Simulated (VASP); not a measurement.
Wanted: the native input for a VASP 6.6.1 run.

```
Task                   : single point
Functional             : r2SCAN
Potentials or basis    : VASP PAW PBE potentials, release 64 (In_d, P, Ga_d)
Cutoff                 : 440 eV
k mesh                 : 4 × 3 × 2
Occupations            : fermi-dirac, width 0.05 eV
Spin                   : no spin polarisation
Dipole correction      : no
Further INCAR settings : ALGO = Normal; EDIFF = 1e-06; NBANDS = 46
```

The system is InGa3P4.

```
CELL_PARAMETERS angstrom
2.93900 -2.93900 0.00000
0.00000 0.00000 5.87801
-5.40763 -5.40763 0.00000
ATOMIC_POSITIONS crystal
In 0.00000 0.99097 0.01360
P 0.00000 0.26409 0.75176
P 0.00000 0.26409 0.27545
P 0.50000 0.76200 0.51360
P 0.50000 0.72536 0.01360
Ga 0.00000 0.00080 0.51360
Ga 0.50000 0.49635 0.75504
Ga 0.50000 0.49635 0.27216
```

One way to write it, as run:

POSCAR

```
InGa3P4
1.0
    2.9390050000     -2.9390050000      0.0000000000
    0.0000000000      0.0000000000      5.8780100000
   -5.4076260000     -5.4076260000      0.0000000000
In P Ga
1 4 3
Direct
    0.0000000000      0.9909690000      0.0136040000
    0.0000000000      0.2640870000      0.7517620000
    0.0000000000      0.2640870000      0.2754480000
    0.5000000000      0.7619970000      0.5135990000
    0.5000000000      0.7253610000      0.0136020000
    0.0000000000      0.0008040000      0.5136050000
    0.5000000000      0.4963480000      0.7550370000
    0.5000000000      0.4963470000      0.2721630000
```

INCAR.step1

```
  PREC = Accurate
  ENCUT = 440
  ISMEAR = -1
  SIGMA = 0.05
  LREAL = F
  LASPH = T
  NELM = 120
  NBANDS = 46
  GGA = PE
  ALGO = Normal
  EDIFF = 1E-5
  LWAVE = T
  LCHARG = F
  GGA_COMPAT = F
```

INCAR.step2

```
  PREC = Accurate
  ENCUT = 440
  EDIFF = 1E-6
  ISMEAR = -1
  SIGMA = 0.05
  LREAL = F
  LASPH = T
  NELM = 120
  ALGO = Normal
  ISIF = 2
  LWAVE = F
  LCHARG = T
  METAGGA = R2SCAN
  LMIXTAU = T
  LELF = T
  LVHAR = T
  NBANDS = 46
  ISTART = 1
  GGA_COMPAT = F
```

KPOINTS

```
Automatic mesh
0
Gamma
  4 3 2
```

Potentials or basis: VASP PAW PBE potentials, release 64 (In_d, P, Ga_d).

Command:

```console
$ cat potpaw_PBE.64/In_d/POTCAR potpaw_PBE.64/P/POTCAR potpaw_PBE.64/Ga_d/POTCAR > POTCAR
$ cp INCAR.step1 INCAR
$ mpirun -np 1 vasp_std > vasp.out
$ cp INCAR.step2 INCAR
$ mpirun -np 1 vasp_std > vasp.out
```

Results of the run:

| Property | Result |
| --- | --- |
| Pressure | -5.4 GPa |
| Largest force | 0.067 eV/Å |
| Band gap on the k mesh | 0.68 eV |

Caveat: the cell stands under tension; semilocal functionals underestimate gaps, and a narrow one can read as zero; the PAW data sets were made with another functional, which shifts forces and pressure a little; spin-orbit coupling is left out, which moves the levels of the heavy elements.

Wall time 5.1 min on 1 thread of Intel Xeon 8481C, on a shared host, peak memory 0.29 GiB.
